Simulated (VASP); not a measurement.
# MnAlGe (P4/nmm) in VASP: a series of runs

Runs on MnAlGe. Level: LDA. Tasks: single point.

All numbers are computed with VASP 6.6.1; they aren't measurements. Logs are shortened: lines on timing, memory, paths and dates and some standing lists are left out, and cuts for length are marked.

## Step 1: The cell of the first run

Symmetry: P4/nmm, No. 129, tetragonal system. Conventional cell: a = 3.914 Å, b = 3.914 Å, c = 5.933 Å, α = 90.00°, β = 90.00°, γ = 90.00°. Mn (site symmetry -4m2) has 4 Al at 2.54 Å and 4 Ge at 2.57 Å and 4 Mn at 2.77 Å within 3.4 Å. Al (site symmetry 4mm) has 4 Mn at 2.54 Å and 6 Ge at 2.65 to 3.28 Å within 3.4 Å. Ge (site symmetry 4mm) has 4 Mn at 2.57 Å and 6 Al at 2.65 to 3.28 Å within 3.4 Å.

## Step 2: Single point, LDA, collinear spin, ferromagnetic start

Input file INCAR:

```
SYSTEM = MnAlGe
PREC = Accurate
ENCUT = 500
EDIFF = 1E-6
ISMEAR = -1
SIGMA = 0.05
LREAL = .FALSE.
LASPH = .TRUE.
NELM = 200
ALGO = Normal
ISIF = 2
LWAVE = .FALSE.
LCHARG = .FALSE.
ISPIN = 2
MAGMOM = 2.8 2.8 0 0 0 0
LORBIT = 11
LMAXMIX = 4
GGA = CA
NBANDS = 43
GGA_COMPAT = .FALSE.
```

Input file KPOINTS:

```
regular mesh
0
G
  6 6 4
  0 0 0
```

Input file POSCAR:

```
MnAlGe
1.0
    3.9140000000      0.0000000000      0.0000000000
    0.0000000000      3.9140000000      0.0000000000
    0.0000000000      0.0000000000      5.9330000000
Mn Al Ge
2 2 2
Direct
    0.0000000000      0.0000000000      0.0000000000
    0.5000000000      0.5000000000      0.0000000000
    0.5000000000      0.0000000000      0.7270000000
    0.0000000000      0.5000000000      0.2730000000
    0.5000000000      0.0000000000      0.2800000000
    0.0000000000      0.5000000000      0.7200000000
```

Potentials or basis: VASP PAW LDA potentials, release 64 (Mn_pv, Al, Ge_d).

Command:

```console
$ cat potpaw_LDA.64/Mn_pv/POTCAR potpaw_LDA.64/Al/POTCAR potpaw_LDA.64/Ge_d/POTCAR > POTCAR
$ mpirun -np 1 vasp_std > vasp.out
```

OUTCAR:

```text
SYSTEM = MnAlGe
   PREC = Accurate
   ENCUT = 500
   EDIFF = 1E-6
   ISMEAR = -1
   LREAL = .FALSE.
   LASPH = .TRUE.
   NELM = 200
   ISIF = 2
   ISPIN = 2
   LORBIT = 11
   GGA = CA

 ion  position               nearest neighbor table
   1  0.000  0.000  0.000-   3 2.54   4 2.54   4 2.54   3 2.54   5 2.57   6 2.57   6 2.57   5 2.57
                             2 2.77   2 2.77   2 2.77   2 2.77
   2  0.500  0.500  0.000-   3 2.54   4 2.54   3 2.54   4 2.54   5 2.57   5 2.57   6 2.57   6 2.57
                             1 2.77   1 2.77   1 2.77   1 2.77
   3  0.500  0.000  0.727-   1 2.54   2 2.54   2 2.54   1 2.54   5 2.65   6 2.77   6 2.77   6 2.77
                             6 2.77
   4  0.000  0.500  0.273-   1 2.54   2 2.54   1 2.54   2 2.54   6 2.65   5 2.77   5 2.77   5 2.77
                             5 2.77
   5  0.500  0.000  0.280-   1 2.57   2 2.57   2 2.57   1 2.57   3 2.65   4 2.77   4 2.77   4 2.77
                             4 2.77
   6  0.000  0.500  0.720-   1 2.57   2 2.57   1 2.57   2 2.57   4 2.65   3 2.77   3 2.77   3 2.77
                             3 2.77

  LATTYP: Found a simple tetragonal cell.
 ALAT       =     3.9140000000
 C/A-ratio  =     1.5158405723

  Lattice vectors:

 A1 = (   3.9140000000,   0.0000000000,   0.0000000000)
 A2 = (   0.0000000000,   3.9140000000,   0.0000000000)
 A3 = (   0.0000000000,   0.0000000000,   5.9330000000)

Analysis of symmetry for initial positions (statically):
=====================================================================
 Subroutine PRICEL returns:
 Original cell was already a primitive cell.

 Routine SETGRP: Setting up the symmetry group for a
 simple tetragonal supercell.

 Subroutine GETGRP returns: Found 16 space group operations
 (whereof  8 operations were pure point group operations)
 out of a pool of 16 trial point group operations.

The static configuration has the point symmetry D_2d.
 The point group associated with its full space group is D_4h.

Analysis of symmetry for dynamics (positions and initial velocities):
=====================================================================
 Subroutine PRICEL returns:
 Original cell was already a primitive cell.

 Routine SETGRP: Setting up the symmetry group for a
 simple tetragonal supercell.

 Subroutine GETGRP returns: Found 16 space group operations
 (whereof  8 operations were pure point group operations)
 out of a pool of 16 trial point group operations.

The dynamic configuration has the point symmetry D_2d.
 The point group associated with its full space group is D_4h.

Analysis of structural, dynamic, and magnetic symmetry:
=====================================================================
 Subroutine PRICEL returns:
 Original cell was already a primitive cell.

 Routine SETGRP: Setting up the symmetry group for a
 simple tetragonal supercell.

 Subroutine GETGRP returns: Found 16 space group operations
 (whereof  8 operations were pure point group operations)
 out of a pool of 16 trial point group operations.

The overall configuration has the point symmetry D_2d.
 The point group associated with its full space group is D_4h.

 Subroutine INISYM returns: Found 16 space group operations
 (whereof  8 operations are pure point group operations),
 and found     1 'primitive' translations

----------------------------------------------------------------------------------------

                                     Primitive cell

  volume of cell :      90.8900

  direct lattice vectors                    reciprocal lattice vectors
     3.914000000  0.000000000  0.000000000     0.255493102  0.000000000  0.000000000
     0.000000000  3.914000000  0.000000000     0.000000000  0.255493102  0.000000000
     0.000000000  0.000000000  5.933000000     0.000000000  0.000000000  0.168548795

  length of vectors
     3.914000000  3.914000000  5.933000000     0.255493102  0.255493102  0.168548795

  position of ions in fractional coordinates (direct lattice)
     0.000000000  0.000000000  0.000000000
     0.500000000  0.500000000  0.000000000
     0.500000000  0.000000000  0.727000000
     0.000000000  0.500000000  0.273000000
     0.500000000  0.000000000  0.280000000
     0.000000000  0.500000000  0.720000000
[... 60 lines left out ...]
  0.333333  0.000000  0.500000      4.000000
  0.500000  0.000000  0.500000      2.000000
 [... further k-points ...]
   k-points           NKPTS =     30   k-points in BZ     NKDIM =     30   number of bands    NBANDS=     43
   number of dos      NEDOS =    301   number of ions     NIONS =      6
   total plane-waves  NPLWV =  43200
   dimension x,y,z NGX =    30 NGY =   30 NGZ =   48
   dimension x,y,z NGXF=    60 NGYF=   60 NGZF=   96
   ions per type =               2   2   2
   NGX,Y,Z   is equivalent  to a cutoff of  12.74, 12.74, 13.45 a.u.
   NGXF,Y,Z  is equivalent  to a cutoff of  25.48, 25.48, 26.90 a.u.
 SYSTEM =  MnAlGe
   PREC   = accura    normal or accurate (medium, high low for compatibility)
   ISTART =      0    job   : 0-new  1-cont  2-samecut
   ICHARG =      2    charge: 1-file 2-atom 10-const
   ISPIN  =      2    spin polarized calculation?
   LNONCOLLINEAR =      F non collinear calculations
   LSORBIT =      F    spin-orbit coupling
   LASPH  =      T    aspherical Exc in radial PAW
   ENCUT  =  500.0 eV  36.75 Ry    6.06 a.u.   7.14  7.14 10.82*2*pi/ulx,y,z
   NELM   =    200;   NELMIN=  2; NELMDL= -5     # of ELM steps
   EDIFF  = 0.1E-05   stopping-criterion for ELM
   LREAL  =      F    real-space projection
   EDIFFG = 0.1E-04   stopping-criterion for IOM
   NSW    =      0    number of steps for IOM
   IBRION =     -1    ionic relax: 0-MD 1-quasi-New 2-CG
   NFREE  =      0    steps in history (QN), initial steepest desc. (CG)
   ISIF   =      2    stress and relaxation
   ISYM   =      2    0-nonsym 1-usesym 2-fastsym
   POTIM  = 0.5000    time-step for ionic-motion
   TEBEG  =    0.0;   TEEND  =   0.0 temperature during run
   PSTRESS=    0.0 pullay stress
   NELECT =      60.0000    total number of electrons
   NUPDOWN=      -1.0000    fix difference up-down
   EMIN   =  10.00;   EMAX   =-10.00  energy-range for DOS
   EFERMI =   0.00;   METHOD = LEGACY
   ISMEAR =    -1;   SIGMA  =   0.05  broadening in eV -4-tet -1-fermi 0-gaus
   EFERMI_NEDOS =   21; number of points for ismear=-14 and -15
   IALGO  =     38    algorithm
   IMIX   =      4    mixing-type and parameters
     AMIX     =   0.40;   BMIX     =  1.00
     AMIX_MAG =   1.60;   BMIX_MAG =  1.00
  volume/ion in A,a.u.               =      15.15       102.23
  Fermi-wavevector in a.u.,A,eV,Ry     =   1.425454  2.693718 27.645943  2.031920
  Thomas-Fermi vector in A             =   2.545837
   LORBIT       =     11    0 simple, 1 ext, 2 COOP (PROOUT), +10 PAW based schemes
   GGA     = CA    functional components
   LHFCALC =     F    Hartree Fock is set to
   AEXX    =    0.0000 exact exchange contribution
   IVDW    =     0    specifies the selected vdW correction
   LEPSILON=     F    determine dielectric tensor
   LRPA    =     F    only Hartree local field effects (RPA)
 spin polarized calculation
  energy-cutoff  :      500.00
  volume of cell :       90.89
 maximum number of plane-waves:      2336
 NGX is ok and might be reduce to    30

 number of electron      60.0000009 magnetization       3.3489790

 Free energy of the ion-electron system (eV)
  ---------------------------------------------------
  ext. energy  EPLUGINS =         0.00000000
  ---------------------------------------------------
  free energy    TOTEN  =       -39.97211239 eV

  energy without entropy =      -39.93408352  energy(sigma->0) =      -39.95309796

 E-fermi :   7.9099     XC(G=0): -11.7803

 val. band max:        7.9060680570   @ k =   0.3333   0.3333   0.2500
 cond. band min:       7.9176375619   @ k =   0.1667   0.0000   0.0000
 fundamental gap:      0.0115695049
 Fermi energy:         7.9099249252

 spin component 1

 k-point     1 :       0.0000    0.0000    0.0000
  band No.  band energies     occupation
      1     -40.3757      1.00000
      2     -40.3757      1.00000
      3     -40.2496      1.00000
      4     -40.2496      1.00000
      5     -40.2490      1.00000
      6     -40.2184      1.00000
[... 1069 lines left out ...]
     41      12.6775      0.00000
     42      12.6775      0.00000

 [... further k-points ...]

 spin component 2

 k-point     1 :       0.0000    0.0000    0.0000
  band No.  band energies     occupation
      1     -38.7498      1.00000
      2     -38.7498      1.00000
      3     -38.6398      1.00000
      4     -38.6136      1.00000
      5     -38.6136      1.00000
      6     -38.6063      1.00000
[... 1069 lines left out ...]
     41      13.1897      0.00000
     42      13.1897      0.00000

 [... further k-points ...]

 [bands above 42 left out]

------------------------ aborting loop because EDIFF is reached ----------------------------------------

  FORCE on cell =-STRESS in cart. coord.  units (eV):
  Direction    XX          YY          ZZ          XY          YZ          ZX
  --------------------------------------------------------------------------------------
  -------------------------------------------------------------------------------------
  Total       -4.7096414     -4.7096414     -6.6415616      0.0000000      0.0000000      0.0000000
  in kB      -83.0199435    -83.0199435   -117.0751707      0.0000000      0.0000000      0.0000000
  external PRESSURE =     -94.3716859 kB  Pullay stress =       0.0000000 kB

 VOLUME and BASIS-vectors are now :
 -----------------------------------------------------------------------------
  energy-cutoff  :      500.00
  volume of cell :       90.89
      direct lattice vectors                 reciprocal lattice vectors
     3.914000000  0.000000000  0.000000000     0.255493102  0.000000000  0.000000000
     0.000000000  3.914000000  0.000000000     0.000000000  0.255493102  0.000000000
     0.000000000  0.000000000  5.933000000     0.000000000  0.000000000  0.168548795

 POSITION                                       TOTAL-FORCE (eV/Angst)
 -----------------------------------------------------------------------------------
      0.00000      0.00000      0.00000         0.000000      0.000000     -0.000000
      1.95700      1.95700      0.00000         0.000000      0.000000     -0.000000
      1.95700      0.00000      4.31329         0.000000      0.000000     -0.501032
      0.00000      1.95700      1.61971         0.000000     -0.000000      0.501032
      1.95700      0.00000      1.66124         0.000000      0.000000     -0.318975
      0.00000      1.95700      4.27176        -0.000000      0.000000      0.318975
 -----------------------------------------------------------------------------------
    total drift:                                0.000000      0.000000      0.000000

  FREE ENERGIE OF THE ION-ELECTRON SYSTEM (eV)
  ---------------------------------------------------
  free  energy   TOTEN  =       -39.9721123921 eV

  energy  without entropy=      -39.9340835200  energy(sigma->0) =      -39.95309796

 total charge

# of ion       s       p       d       tot
------------------------------------------
    1        0.314   6.311   5.247  11.872
    2        0.314   6.311   5.247  11.872
    3        0.423   0.374   0.000   0.797
    4        0.423   0.374   0.000   0.797
    5        1.128   1.255  10.048  12.431
    6        1.128   1.255  10.048  12.431
--------------------------------------------------
tot          3.730  15.879  30.590  50.199

 magnetization (x)

# of ion       s       p       d       tot
------------------------------------------
    1        0.007   0.017   1.659   1.683
    2        0.007   0.017   1.659   1.683
    3       -0.010  -0.005   0.000  -0.015
    4       -0.010  -0.005   0.000  -0.015
    5       -0.004  -0.044   0.005  -0.043
    6       -0.004  -0.044   0.005  -0.043
--------------------------------------------------
tot         -0.012  -0.065   3.328   3.251
```

Wall time 3.9 min (1 thread of Oxide Virtual Turin-like, shared host); peak memory 0.25 GiB.

Results:

```
Free energy                                           : -39.9721 eV
Pressure                                              : -9.4 GPa
Largest force                                         : 0.501 eV/Å
Net moment                                            : 3.35 μB per cell
Site moments                                          : Mn +1.68; Al -0.01; Ge -0.04 μB
Valence electrons inside the program's atomic spheres : Mn 11.87; Al 0.80; Ge 12.43
```

Forces on the atoms (eV/Å):
```
Mn   0.000  0.000  0.000
Mn   0.000  0.000  0.000
Al   0.000  0.000 -0.501
Al   0.000  0.000  0.501
Ge   0.000  0.000 -0.319
Ge   0.000  0.000  0.319
```

Caveat: the cell stands under tension.

[end of part 1 of 2]
